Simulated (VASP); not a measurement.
# Fe (Fm-3m) in VASP: single point with PBE

Aim: the single point of Fe with PBE.

All numbers are computed with VASP 6.6.1; they aren't measurements. Logs are shortened: lines on timing, memory, paths and dates and some standing lists are left out, and cuts for length are marked.

**1. The cell of the first run**

The structure is cubic, space group Fm-3m (No. 225). The conventional cell has a = 3.531 Å, b = 3.531 Å, c = 3.531 Å, α = 90.00°, β = 90.00°, γ = 90.00°. Within 3.3 Å of Fe (site symmetry m-3m) lie 12 Fe at 2.50 Å.

**2. Single point, PBE**

The input, INCAR:

```
PREC = Accurate ; ENCUT = 600
EDIFF = 1E-6 ; ISMEAR = 1
SIGMA = 0.0508 ; LREAL = False
LASPH = True ; NELM = 120
ALGO = Normal ; ISIF = 2
LWAVE = False ; LCHARG = False
GGA = PE ; NBANDS = 10
GGA_COMPAT = False
```

The input, KPOINTS:

```
Automatic mesh
0
Gamma
  16 16 16
```

The input, POSCAR:

```
Fe
1.0
    0.0000000000      1.7653940000      1.7653940000
    1.7653940000      0.0000000000      1.7653940000
    1.7653940000      1.7653940000      0.0000000000
Fe
1
Direct
    0.0000000000      0.0000000000      0.0000000000
```

Potentials or basis: VASP PAW PBE potentials, release 64 (Fe).

Run with:

```bash
$ cat potpaw_PBE.64/Fe/POTCAR > POTCAR
$ mpirun -np 1 vasp_std > vasp.out
```

OUTCAR:

```text
PREC = Accurate
   ENCUT = 600
   EDIFF = 1E-6
   ISMEAR = 1
   LREAL = False
   LASPH = True
   NELM = 120
   ISIF = 2
   GGA = PE

 ion  position               nearest neighbor table
   1  0.000  0.000  0.000-

  LATTYP: Found a face centered cubic cell.
 ALAT       =     3.5307880000

  Lattice vectors:

 A1 = (   0.0000000000,   1.7653940000,   1.7653940000)
 A2 = (   1.7653940000,   0.0000000000,   1.7653940000)
 A3 = (   1.7653940000,   1.7653940000,   0.0000000000)

Analysis of symmetry for initial positions (statically):
=====================================================================
 Subroutine PRICEL returns:
 Original cell was already a primitive cell.

 Routine SETGRP: Setting up the symmetry group for a
 face centered cubic supercell.

 Subroutine GETGRP returns: Found 48 space group operations
 (whereof 48 operations were pure point group operations)
 out of a pool of 48 trial point group operations.

The static configuration has the point symmetry O_h .

Analysis of symmetry for dynamics (positions and initial velocities):
=====================================================================
 Subroutine PRICEL returns:
 Original cell was already a primitive cell.

 Routine SETGRP: Setting up the symmetry group for a
 face centered cubic supercell.

 Subroutine GETGRP returns: Found 48 space group operations
 (whereof 48 operations were pure point group operations)
 out of a pool of 48 trial point group operations.

The dynamic configuration has the point symmetry O_h .

 Subroutine INISYM returns: Found 48 space group operations
 (whereof 48 operations are pure point group operations),
 and found     1 'primitive' translations

----------------------------------------------------------------------------------------

                                     Primitive cell

  volume of cell :      11.0041

  direct lattice vectors                    reciprocal lattice vectors
     0.000000000  1.765394000  1.765394000    -0.283222895  0.283222895  0.283222895
     1.765394000  0.000000000  1.765394000     0.283222895 -0.283222895  0.283222895
     1.765394000  1.765394000  0.000000000     0.283222895  0.283222895 -0.283222895

  length of vectors
     2.496644138  2.496644138  2.496644138     0.490556445  0.490556445  0.490556445

  position of ions in fractional coordinates (direct lattice)
     0.000000000  0.000000000  0.000000000

  ion indices of the primitive-cell ions
   primitive index   ion index
                 1           1

----------------------------------------------------------------------------------------

 KPOINTS: Automatic mesh

Automatic generation of k-mesh.
 Grid dimensions read from file:
 generate k-points for:   16   16   16

 Generating k-lattice:

  Cartesian coordinates                     Fractional coordinates (reciprocal lattice)
    -0.017701431  0.017701431  0.017701431     0.062500000  0.000000000  0.000000000
     0.017701431 -0.017701431  0.017701431     0.000000000  0.062500000  0.000000000
     0.017701431  0.017701431 -0.017701431     0.000000000  0.000000000  0.062500000

  Length of vectors
     0.030659778  0.030659778  0.030659778

  Shift w.r.t. Gamma in fractional coordinates (k-lattice)
     0.000000000  0.000000000  0.000000000

 Subroutine IBZKPT returns following result:
 ===========================================

 Found    145 irreducible k-points:

 Following reciprocal coordinates:
            Coordinates               Weight
  0.000000  0.000000  0.000000      1.000000
  0.062500  0.000000  0.000000      8.000000
  0.125000  0.000000  0.000000      8.000000
  0.187500  0.000000  0.000000      8.000000
  0.250000  0.000000  0.000000      8.000000
  0.312500  0.000000  0.000000      8.000000
[... 16 lines left out ...]
 -0.125000  0.062500  0.000000     24.000000
 -0.062500  0.062500  0.000000     12.000000
 [... further k-points ...]
   k-points           NKPTS =    145   k-points in BZ     NKDIM =    145   number of bands    NBANDS=     10
   number of dos      NEDOS =    301   number of ions     NIONS =      1
   total plane-waves  NPLWV =   8000
   dimension x,y,z NGX =    20 NGY =   20 NGZ =   20
   dimension x,y,z NGXF=    40 NGYF=   40 NGZF=   40
   ions per type =               1
   NGX,Y,Z   is equivalent  to a cutoff of  13.32, 13.32, 13.32 a.u.
   NGXF,Y,Z  is equivalent  to a cutoff of  26.64, 26.64, 26.64 a.u.
 SYSTEM =  unknown system
   PREC   = accura    normal or accurate (medium, high low for compatibility)
   ISTART =      0    job   : 0-new  1-cont  2-samecut
   ICHARG =      2    charge: 1-file 2-atom 10-const
   ISPIN  =      1    spin polarized calculation?
   LNONCOLLINEAR =      F non collinear calculations
   LSORBIT =      F    spin-orbit coupling
   LASPH  =      T    aspherical Exc in radial PAW
   ENCUT  =  600.0 eV  44.10 Ry    6.64 a.u.   4.99  4.99  4.99*2*pi/ulx,y,z
   NELM   =    120;   NELMIN=  2; NELMDL= -5     # of ELM steps
   EDIFF  = 0.1E-05   stopping-criterion for ELM
   LREAL  =      F    real-space projection
   EDIFFG = 0.1E-04   stopping-criterion for IOM
   NSW    =      0    number of steps for IOM
   IBRION =     -1    ionic relax: 0-MD 1-quasi-New 2-CG
   NFREE  =      0    steps in history (QN), initial steepest desc. (CG)
   ISIF   =      2    stress and relaxation
   ISYM   =      2    0-nonsym 1-usesym 2-fastsym
   POTIM  = 0.5000    time-step for ionic-motion
   TEBEG  =    0.0;   TEEND  =   0.0 temperature during run
   PSTRESS=    0.0 pullay stress
   NELECT =       8.0000    total number of electrons
   NUPDOWN=      -1.0000    fix difference up-down
   EMIN   =  10.00;   EMAX   =-10.00  energy-range for DOS
   EFERMI =   0.00;   METHOD = LEGACY
   ISMEAR =     1;   SIGMA  =   0.05  broadening in eV -4-tet -1-fermi 0-gaus
   EFERMI_NEDOS =   21; number of points for ismear=-14 and -15
   IALGO  =     38    algorithm
   IMIX   =      4    mixing-type and parameters
     AMIX     =   0.40;   BMIX     =  1.00
     AMIX_MAG =   1.60;   BMIX_MAG =  1.00
  volume/ion in A,a.u.               =      11.00        74.26
  Fermi-wavevector in a.u.,A,eV,Ry     =   1.472041  2.781754 29.482521  2.166904
  Thomas-Fermi vector in A             =   2.587104
   LORBIT       =      0    0 simple, 1 ext, 2 COOP (PROOUT), +10 PAW based schemes
   GGA     = PE    functional components
   LHFCALC =     F    Hartree Fock is set to
   AEXX    =    0.0000 exact exchange contribution
   IVDW    =     0    specifies the selected vdW correction
   LEPSILON=     F    determine dielectric tensor
   LRPA    =     F    only Hartree local field effects (RPA)
 non-spin polarized calculation
 Methfessel and Paxton  Order N= 1 SIGMA  =   0.05
  energy-cutoff  :      600.00
  volume of cell :       11.00
 maximum number of plane-waves:       380
   NGX =  9   NGY =  9   NGZ =  9

 number of electron       7.9999996 magnetization

 Free energy of the ion-electron system (eV)
  ---------------------------------------------------
  ext. energy  EPLUGINS =         0.00000000
  ---------------------------------------------------
  free energy    TOTEN  =        -8.03108055 eV

  energy without entropy =       -8.03106452  energy(sigma->0) =       -8.03107521

 E-fermi :   6.0438     XC(G=0): -13.3482

 val. band max:        6.0419232514   @ k =   0.1875   0.0625   0.0000
 cond. band min:       6.0445187694   @ k =  -0.3750   0.3750   0.0625
 fundamental gap:      0.0025955180
 Fermi energy:         6.0437668750

 k-point     1 :       0.0000    0.0000    0.0000
  band No.  band energies     occupation
      1      -2.4052      2.00000
      2       4.5480      2.00000
      3       4.5480      2.00000
      4       4.5480      2.00000
      5       5.9418      2.01564
      6       5.9418      2.01564
      7      28.7260      0.00000
      8      33.7171      0.00000
      9      33.7171      0.00000
     10      33.7171      0.00000

 k-point     2 :       0.0625    0.0000    0.0000
  band No.  band energies     occupation
      1      -2.2480      2.00000
      2       4.4924      2.00000
      3       4.5917      2.00000
      4       4.5917      2.00000
      5       5.9213      2.00340
      6       5.9213      2.00340
      7      28.4993      0.00000
      8      31.9354      0.00000
      9      33.4942      0.00000
     10      33.4942      0.00000

 k-point     3 :       0.1250    0.0000    0.0000
  band No.  band energies     occupation
      1      -1.7881      2.00000
      2       4.3459      2.00000
      3       4.6999      2.00000
      4       4.6999      2.00000
      5       5.8830      2.00007
      6       5.8830      2.00007
      7      27.0895      0.00000
      8      30.2422      0.00000
      9      33.0429      0.00000
     10      33.0429      0.00000

 k-point     4 :       0.1875    0.0000    0.0000
  band No.  band energies     occupation
      1      -1.0658      2.00000
      2       4.1690      2.00000
      3       4.7974      2.00000
      4       4.7974      2.00000
      5       5.9017      2.00055
      6       5.9017      2.00055
      7      24.4151      0.00000
      8      29.6220      0.00000
      9      32.6006      0.00000
     10      32.6006      0.00000
[... 222 lines left out ...]
 k-point    22 :      -0.1875    0.0625    0.0000
  band No.  band energies     occupation
      1      -0.6544      2.00000
      2       4.0518      2.00000
      3       4.8121      2.00000
      4       4.8799      2.00000
      5       5.7277      2.00000
      6       6.1586     -0.00631
      7      23.5510      0.00000
      8      28.1444      0.00000
      9      31.9240      0.00000
     10      34.3346      0.00000

 k-point    23 :      -0.1250    0.0625    0.0000
  band No.  band energies     occupation
      1      -1.4411      2.00000
      2       4.2223      2.00000
      3       4.7790      2.00000
      4       4.7842      2.00000
      5       5.7266      2.00000
      6       6.0126      1.85206
      7      26.3379      0.00000
      8      28.7920      0.00000
      9      32.2515      0.00000
     10      34.4506      0.00000

 k-point    24 :      -0.0625    0.0625    0.0000
  band No.  band energies     occupation
      1      -1.9899      2.00000
      2       4.3928      2.00000
      3       4.6551      2.00000
      4       4.6762      2.00000
      5       5.8259      2.00000
      6       5.9602      2.04197
      7      28.0560      0.00000
      8      30.3678      0.00000
      9      32.4409      0.00000
     10      34.2526      0.00000

 [... further k-points ...]
[... 5 lines left out ...]
  --------------------------------------------------------------------------------------
  -------------------------------------------------------------------------------------
  Total       -1.2094288     -1.2094288     -1.2094288     -0.0000000     -0.0000000      0.0000000
  in kB     -176.0905147   -176.0905147   -176.0905147     -0.0000000     -0.0000000      0.0000000
  external PRESSURE =    -176.0905147 kB  Pullay stress =       0.0000000 kB

 VOLUME and BASIS-vectors are now :
 -----------------------------------------------------------------------------
  energy-cutoff  :      600.00
  volume of cell :       11.00
      direct lattice vectors                 reciprocal lattice vectors
     0.000000000  1.765394000  1.765394000    -0.283222895  0.283222895  0.283222895
     1.765394000  0.000000000  1.765394000     0.283222895 -0.283222895  0.283222895
     1.765394000  1.765394000  0.000000000     0.283222895  0.283222895 -0.283222895

 POSITION                                       TOTAL-FORCE (eV/Angst)
 -----------------------------------------------------------------------------------
      0.00000      0.00000      0.00000        -0.000000      0.000000     -0.000000
 -----------------------------------------------------------------------------------
    total drift:                                0.000000      0.000000      0.000000

  FREE ENERGIE OF THE ION-ELECTRON SYSTEM (eV)
  ---------------------------------------------------
  free  energy   TOTEN  =        -8.0310805521 eV

  energy  without entropy=       -8.0310645248  energy(sigma->0) =       -8.03107521
```

Wall time 13 s (1 thread of Intel Xeon 6975P-C, shared host); peak memory 0.14 GiB.

Results:

| Quantity | Value |
| --- | --- |
| Free energy | -8.0311 eV |
| Pressure | -17.6 GPa |
| Band gap on the k mesh | zero (band 4 reaches 7.15 eV, above the bottom of band 5 at 5.28 eV) |

Levels at points of the mesh, in eV from the Fermi level:
| k point | band 1 | band 2 | band 3 | band 4 | band 5 | band 6 | band 7 | band 8 |
| --- | --- | --- | --- | --- | --- | --- | --- | --- |
| (0.00, 0.00, 0.00) | -8.45 | -1.50 | -1.50 | -1.50 | -0.10 | -0.10 | 22.68 | 27.67 |
| (0.50, 0.00, 0.00) | -4.47 | -1.58 | -1.58 | 0.18 | 0.86 | 0.86 | 7.61 | 21.30 |
| (0.50, 0.50, 0.00) | -4.49 | -3.81 | 0.83 | 1.10 | 1.10 | 3.05 | 10.92 | 15.45 |

Caveat: the run has no spin polarisation.
